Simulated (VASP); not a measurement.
# HfHCl3 (P4/mmm) in VASP: single point with PBE

Aim: the single point of HfHCl3 with PBE.

Everything below comes from runs of VASP 6.6.1. Logs are shortened: lines on timing, memory, paths and dates and some standing lists are left out, and cuts for length are marked.

### Step 1. The cell of the first run

Symmetry: P4/mmm, No. 123, tetragonal system. The conventional cell has a = 5.090 Å, b = 5.090 Å, c = 3.213 Å, α = 90.00°, β = 90.00°, γ = 90.00°. Hf (site symmetry 4/mmm) has 12 Cl at 3.01 to 3.60 Å and 2 Hf at 3.21 Å and 8 H at 3.94 Å within 4.0 Å. Within 2.1 Å of H (site symmetry 4/mmm) lie 2 Cl at 1.61 Å. Within 2.1 Å of Cl (site symmetry 4/mmm) lie 2 H at 1.61 Å. Within 3.4 Å of Cl (site symmetry mmm) lie 2 H at 2.54 to 2.55 Å and 6 Cl at 3.01 to 3.21 Å and 4 Hf at 3.01 Å.

The cell was generated, and may not be a known phase.

### Step 2. Single point, PBE

INCAR reads:

```
ALGO = Normal
EDIFF = 1E-6
ENCUT = 500
GGA = PE
GGA_COMPAT = False
ISIF = 2
ISMEAR = 0
LASPH = True
LCHARG = False
LREAL = False
LWAVE = False
NBANDS = 43
NELM = 120
PREC = Accurate
SIGMA = 0.15
```

KPOINTS reads:

```
k-points
0
Gamma
  3 3 3
```

POSCAR reads:

```
HfHCl3
1.0
   -3.5991072521      3.5991072521      3.2126931451
    3.5991072521     -3.5991072521      3.2126931451
    3.5991072521      3.5991072521     -3.2126931451
Hf H Cl
2 2 6
Direct
    0.2500000000      0.7500000000      0.5000000000
    0.7500000000      0.2500000000      0.5000000000
    0.5000000000      0.5000000000      0.0000000000
    0.0000000000      0.0000000000      0.0000000000
    0.2500017726      0.2500017726      0.0000000000
    0.7499982274      0.7499982274      0.0000000000
    0.7500076581      0.7500076581      0.5000153162
    0.7500076581      0.2499923419      0.0000000000
    0.2499923419      0.2499923419      0.4999846838
    0.2499923419      0.7500076581      0.0000000000
```

Potentials or basis: VASP PAW PBE potentials, release 64 (Hf_pv, H, Cl).

Command:

```console
$ cat potpaw_PBE.64/Hf_pv/POTCAR potpaw_PBE.64/H/POTCAR potpaw_PBE.64/Cl/POTCAR > POTCAR
$ mpirun -np 1 vasp_std > vasp.out
```

OUTCAR:

```text
EDIFF = 1E-6
   ENCUT = 500
   GGA = PE
   ISIF = 2
   ISMEAR = 0
   LASPH = True
   LREAL = False
   NELM = 120
   PREC = Accurate

 ion  position               nearest neighbor table
   1  0.250  0.750  0.500-   7 3.01   9 3.01   8 3.01  10 3.01  10 3.01   8 3.01   9 3.01   7 3.01
                             2 3.21   2 3.21
   2  0.750  0.250  0.500-   7 3.01   9 3.01   8 3.01  10 3.01   8 3.01  10 3.01   9 3.01   7 3.01
                             1 3.21   1 3.21
   3  0.500  0.500  0.000-   5 1.61   6 1.61
   4  0.000  0.000  0.000-   5 1.61   6 1.61
   5  0.250  0.250  0.000-   3 1.61   4 1.61
   6  0.750  0.750  0.000-   3 1.61   4 1.61
   7  0.750  0.750  0.500-   1 3.01   2 3.01   2 3.01   1 3.01
   8  0.750  0.250  0.000-   1 3.01   2 3.01   2 3.01   1 3.01
   9  0.250  0.250  0.500-   1 3.01   2 3.01   2 3.01   1 3.01
  10  0.250  0.750  0.000-   2 3.01   1 3.01   1 3.01   2 3.01

  LATTYP: Found a body centered tetragonal cell.
 ALAT       =     7.1982145042
 C/A-ratio  =     0.8926361234

  Lattice vectors:

 A1 = (  -3.5991072521,   3.5991072521,   3.2126931451)
 A2 = (   3.5991072521,  -3.5991072521,   3.2126931451)
 A3 = (   3.5991072521,   3.5991072521,  -3.2126931451)

Analysis of symmetry for initial positions (statically):
=====================================================================
 Subroutine PRICEL returns:
 Original cell was already a primitive cell.

 Routine SETGRP: Setting up the symmetry group for a
 body centered tetragonal supercell.

 Subroutine GETGRP returns: Found 16 space group operations
 (whereof 16 operations were pure point group operations)
 out of a pool of 16 trial point group operations.

The static configuration has the point symmetry D_4h.

Analysis of symmetry for dynamics (positions and initial velocities):
=====================================================================
 Subroutine PRICEL returns:
 Original cell was already a primitive cell.

 Routine SETGRP: Setting up the symmetry group for a
 body centered tetragonal supercell.

 Subroutine GETGRP returns: Found 16 space group operations
 (whereof 16 operations were pure point group operations)
 out of a pool of 16 trial point group operations.

The dynamic configuration has the point symmetry D_4h.

 Subroutine INISYM returns: Found 16 space group operations
 (whereof 16 operations are pure point group operations),
 and found     1 'primitive' translations

----------------------------------------------------------------------------------------

                                     Primitive cell

  volume of cell :     166.4634

  direct lattice vectors                    reciprocal lattice vectors
    -3.599107252  3.599107252  3.212693145     0.000000000  0.138923340  0.155632666
     3.599107252 -3.599107252  3.212693145     0.138923340  0.000000000  0.155632666
     3.599107252  3.599107252 -3.212693145     0.138923340  0.138923340  0.000000000

  length of vectors
     6.019015141  6.019015141  6.019015141     0.208617404  0.208617404  0.196467271

  position of ions in fractional coordinates (direct lattice)
     0.250000000  0.750000000  0.500000000
     0.750000000  0.250000000  0.500000000
     0.500000000  0.500000000  0.000000000
     0.000000000  0.000000000  0.000000000
     0.250001773  0.250001773  0.000000000
     0.749998227  0.749998227  0.000000000
     0.750007658  0.750007658  0.500015316
     0.750007658  0.249992342  0.000000000
     0.249992342  0.249992342  0.499984684
     0.249992342  0.750007658  0.000000000

  ion indices of the primitive-cell ions
   primitive index   ion index
                 1           1
                 2           2
                 3           3
                 4           4
                 5           5
                 6           6
                 7           7
                 8           8
                 9           9
                10          10

----------------------------------------------------------------------------------------

 KPOINTS: k-points

Automatic generation of k-mesh.
 Grid dimensions read from file:
 generate k-points for:    3    3    3

 Generating k-lattice:

  Cartesian coordinates                     Fractional coordinates (reciprocal lattice)
     0.000000000  0.046307780  0.051877555     0.333333333  0.000000000  0.000000000
     0.046307780  0.000000000  0.051877555     0.000000000  0.333333333  0.000000000
     0.046307780  0.046307780  0.000000000     0.000000000  0.000000000  0.333333333

  Length of vectors
     0.069539135  0.069539135  0.065489090

  Shift w.r.t. Gamma in fractional coordinates (k-lattice)
     0.000000000  0.000000000  0.000000000

 Subroutine IBZKPT returns following result:
 ===========================================

 Found      6 irreducible k-points:

 Following reciprocal coordinates:
            Coordinates               Weight
  0.000000  0.000000  0.000000      1.000000
  0.333333 -0.000000  0.000000      8.000000
  0.333333  0.333333  0.000000      8.000000
 -0.333333  0.333333  0.000000      4.000000
 -0.333333  0.333333  0.333333      4.000000
 -0.333333 -0.333333  0.333333      2.000000
   k-points           NKPTS =      6   k-points in BZ     NKDIM =      6   number of bands    NBANDS=     43
   number of dos      NEDOS =    301   number of ions     NIONS =     10
   total plane-waves  NPLWV = 110592
   dimension x,y,z NGX =    48 NGY =   48 NGZ =   48
   dimension x,y,z NGXF=    96 NGYF=   96 NGZF=   96
   ions per type =               2   2   6
   NGX,Y,Z   is equivalent  to a cutoff of  13.26, 13.26, 13.26 a.u.
   NGXF,Y,Z  is equivalent  to a cutoff of  26.52, 26.52, 26.52 a.u.
 SYSTEM =  unknown system
   PREC   = accura    normal or accurate (medium, high low for compatibility)
   ISTART =      0    job   : 0-new  1-cont  2-samecut
   ICHARG =      2    charge: 1-file 2-atom 10-const
   ISPIN  =      1    spin polarized calculation?
   LNONCOLLINEAR =      F non collinear calculations
   LSORBIT =      F    spin-orbit coupling
   LASPH  =      T    aspherical Exc in radial PAW
   ENCUT  =  500.0 eV  36.75 Ry    6.06 a.u.  10.97 10.97 10.97*2*pi/ulx,y,z
   NELM   =    120;   NELMIN=  2; NELMDL= -5     # of ELM steps
   EDIFF  = 0.1E-05   stopping-criterion for ELM
   LREAL  =      F    real-space projection
   EDIFFG = 0.1E-04   stopping-criterion for IOM
   NSW    =      0    number of steps for IOM
   IBRION =     -1    ionic relax: 0-MD 1-quasi-New 2-CG
   NFREE  =      0    steps in history (QN), initial steepest desc. (CG)
   ISIF   =      2    stress and relaxation
   ISYM   =      2    0-nonsym 1-usesym 2-fastsym
   POTIM  = 0.5000    time-step for ionic-motion
   TEBEG  =    0.0;   TEEND  =   0.0 temperature during run
   PSTRESS=    0.0 pullay stress
   NELECT =      64.0000    total number of electrons
   NUPDOWN=      -1.0000    fix difference up-down
   EMIN   =  10.00;   EMAX   =-10.00  energy-range for DOS
   EFERMI =   0.00;   METHOD = LEGACY
   ISMEAR =     0;   SIGMA  =   0.15  broadening in eV -4-tet -1-fermi 0-gaus
   EFERMI_NEDOS =   21; number of points for ismear=-14 and -15
   IALGO  =     38    algorithm
   IMIX   =      4    mixing-type and parameters
     AMIX     =   0.40;   BMIX     =  1.00
     AMIX_MAG =   1.60;   BMIX_MAG =  1.00
  volume/ion in A,a.u.               =      16.65       112.34
  Fermi-wavevector in a.u.,A,eV,Ry     =   1.190406  2.249542 19.280369  1.417067
  Thomas-Fermi vector in A             =   2.326492
   LORBIT       =      0    0 simple, 1 ext, 2 COOP (PROOUT), +10 PAW based schemes
   GGA     = PE    functional components
   LHFCALC =     F    Hartree Fock is set to
   AEXX    =    0.0000 exact exchange contribution
   IVDW    =     0    specifies the selected vdW correction
   LEPSILON=     F    determine dielectric tensor
   LRPA    =     F    only Hartree local field effects (RPA)
 non-spin polarized calculation
 Gauss-broadening in eV      SIGMA  =   0.15
  energy-cutoff  :      500.00
  volume of cell :      166.46
 maximum number of plane-waves:      4247
 NGX is ok and might be reduce to    48
   NGX = 21   NGY = 21   NGZ = 21

 number of electron      64.0000012 magnetization

 Free energy of the ion-electron system (eV)
  ---------------------------------------------------
  ext. energy  EPLUGINS =         0.00000000
  ---------------------------------------------------
  free energy    TOTEN  =       -39.20951010 eV

  energy without entropy =      -39.16053717  energy(sigma->0) =      -39.18502364

 E-fermi :   5.5285     XC(G=0): -10.3049

 val. band max:        5.4776727860   @ k =  -0.3333   0.3333   0.0000
 cond. band min:       5.6463055058   @ k =   0.0000   0.0000   0.0000
 fundamental gap:      0.1686327198
 Fermi energy:         5.5284556242

 k-point     1 :       0.0000    0.0000    0.0000
  band No.  band energies     occupation
      1     -27.6857      2.00000
      2     -27.6857      2.00000
      3     -27.6526      2.00000
      4     -27.6526      2.00000
      5     -27.3236      2.00000
      6     -26.9898      2.00000
[... 35 lines left out ...]
     42       7.1671      0.00000
     43      10.6430      0.00000

 k-point     2 :       0.3333   -0.0000    0.0000
  band No.  band energies     occupation
      1     -27.6778      2.00000
      2     -27.6778      2.00000
      3     -27.6612      2.00000
      4     -27.6612      2.00000
      5     -27.2423      2.00000
      6     -27.0754      2.00000
[... 35 lines left out ...]
     42       8.2098      0.00000
     43       8.5341      0.00000

 k-point     3 :       0.3333    0.3333    0.0000
  band No.  band energies     occupation
      1     -27.6799      2.00000
      2     -27.6777      2.00000
      3     -27.6613      2.00000
      4     -27.6597      2.00000
      5     -27.2427      2.00000
      6     -27.0752      2.00000
[... 35 lines left out ...]
     42       8.1766      0.00000
     43       8.3945      0.00000

 k-point     4 :      -0.3333    0.3333    0.0000
  band No.  band energies     occupation
      1     -27.6882      2.00000
      2     -27.6857      2.00000
      3     -27.6527      2.00000
      4     -27.6514      2.00000
      5     -27.3242      2.00000
      6     -26.9898      2.00000
[... 35 lines left out ...]
     42       7.8678      0.00000
     43      10.5659      0.00000

 k-point     5 :      -0.3333    0.3333    0.3333
  band No.  band energies     occupation
      1     -27.6881      2.00000
      2     -27.6880      2.00000
      3     -27.6515      2.00000
      4     -27.6515      2.00000
      5     -27.3248      2.00000
      6     -26.9897      2.00000
[... 35 lines left out ...]
     42       7.9694      0.00000
     43       9.6689      0.00000

 k-point     6 :      -0.3333   -0.3333    0.3333
  band No.  band energies     occupation
      1     -27.6798      2.00000
      2     -27.6798      2.00000
      3     -27.6598      2.00000
      4     -27.6598      2.00000
      5     -27.2432      2.00000
      6     -27.0750      2.00000
[... 35 lines left out ...]
     42       8.1905      0.00000
     43       8.6355      0.00000

------------------------ aborting loop because EDIFF is reached ----------------------------------------

  FORCE on cell =-STRESS in cart. coord.  units (eV):
  Direction    XX          YY          ZZ          XY          YZ          ZX
  --------------------------------------------------------------------------------------
  -------------------------------------------------------------------------------------
  Total       -0.3722168     -0.3722168     -0.4283871      0.0000000     -0.0000000      0.0000000
  in kB       -3.5825130     -3.5825130     -4.1231406      0.0000000     -0.0000000      0.0000000
  external PRESSURE =      -3.7627222 kB  Pullay stress =       0.0000000 kB

 VOLUME and BASIS-vectors are now :
 -----------------------------------------------------------------------------
  energy-cutoff  :      500.00
  volume of cell :      166.46
      direct lattice vectors                 reciprocal lattice vectors
    -3.599107252  3.599107252  3.212693145     0.000000000  0.138923340  0.155632666
     3.599107252 -3.599107252  3.212693145     0.138923340  0.000000000  0.155632666
     3.599107252  3.599107252 -3.212693145     0.138923340  0.138923340  0.000000000

 POSITION                                       TOTAL-FORCE (eV/Angst)
 -----------------------------------------------------------------------------------
      3.59911     -0.00000      1.60635        -0.000000      0.000000      0.000000
     -0.00000      3.59911      1.60635        -0.000000      0.000000      0.000000
      0.00000      0.00000      3.21269        -0.000000      0.000000      0.000000
      0.00000      0.00000      0.00000        -0.000000      0.000000      0.000000
      0.00000      0.00000      1.60636        -0.000000      0.000000      0.000460
      0.00000      0.00000      4.81903        -0.000000      0.000000     -0.000460
      1.79961      1.79961      3.21269        -0.000416     -0.000416      0.000000
     -1.79961      1.79961      3.21269         0.000416     -0.000416      0.000000
      1.79950      1.79950     -0.00000         0.000416      0.000416     -0.000000
      1.79961     -1.79961      3.21269        -0.000416      0.000416      0.000000
 -----------------------------------------------------------------------------------
    total drift:                                0.000000      0.000000     -0.000000

  FREE ENERGIE OF THE ION-ELECTRON SYSTEM (eV)
  ---------------------------------------------------
  free  energy   TOTEN  =       -39.2095100999 eV

  energy  without entropy=      -39.1605371709  energy(sigma->0) =      -39.18502364
```

Wall time 84 s (1 thread of Intel Xeon 8481C, shared host); peak memory 0.33 GiB.

What came out:

```
Free energy            : -39.2095 eV
Pressure               : -0.4 GPa
Band gap on the k mesh : zero (bands 32 and 33 overlap by 0.90 eV)
```

Levels at points of the mesh, in eV from the Fermi level:
| k point | band 30 | band 31 | band 32 | band 33 | band 34 | band 35 |
| --- | --- | --- | --- | --- | --- | --- |
| (0.00, 0.00, 0.00) | -1.16 | -1.16 | -0.78 | -0.69 | -0.50 | -0.46 |

Caveat: the k points lie up to 0.44 Å⁻¹ apart, too coarse for converged energies and pressures of a metal; spin-orbit coupling is left out, which moves the levels of the heavy elements.

The gap in the log of VASP goes by the Fermi energy; the results here count the filled bands.